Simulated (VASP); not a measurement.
TiSb2Se2, 5 atoms in the cell. Symmetry: I4/mmm, No. 139, tetragonal system. The conventional cell has a = 3.689 Å, b = 3.689 Å, c = 19.176 Å, α = 90.00°, β = 90.00°, γ = 90.00°. Ti (site symmetry 4/mmm) has 8 Sb at 2.99 Å and 4 Ti at 3.69 Å within 3.9 Å. Within 3.9 Å of Sb (site symmetry 4mm) lie 5 Sb at 2.90 to 3.69 Å and 4 Ti at 2.99 Å and 4 Se at 3.82 Å. Se (site symmetry -4m2) has 4 Se at 2.61 Å within 3.4 Å. The cell was generated, and may not be a known phase.

- Program: VASP 6.6.1
- Task: single point
- Functional: PBE
- Potentials or basis: VASP PAW PBE potentials, release 64 (Ti_sv, Sb, Se)
- Cutoff: 520 eV
- k mesh: 14 × 14 × 14
- Occupations: gaussian, width 0.1 eV
- Spin: no spin polarisation
- Dipole correction: no
- Further INCAR settings: ALGO = Normal; EDIFF = 1e-06; NBANDS = 25

Potentials or basis: VASP PAW PBE potentials, release 64 (Ti_sv, Sb, Se).

Run with:

```console
$ cat potpaw_PBE.64/Ti_sv/POTCAR potpaw_PBE.64/Sb/POTCAR potpaw_PBE.64/Se/POTCAR > POTCAR
$ mpirun -np 1 vasp_std > vasp.out
```

Hardware: 1 thread of Intel(R) Xeon(R) 6975P-C (Granite Rapids) (shared host).

Question: Estimate the wall time of this run.

Answer: Run time: 62 min on 1 thread of Intel(R) Xeon(R) 6975P-C (Granite Rapids), on a shared host, peak memory 1.5 GiB. Counts: scf iterations 16, k points 244.
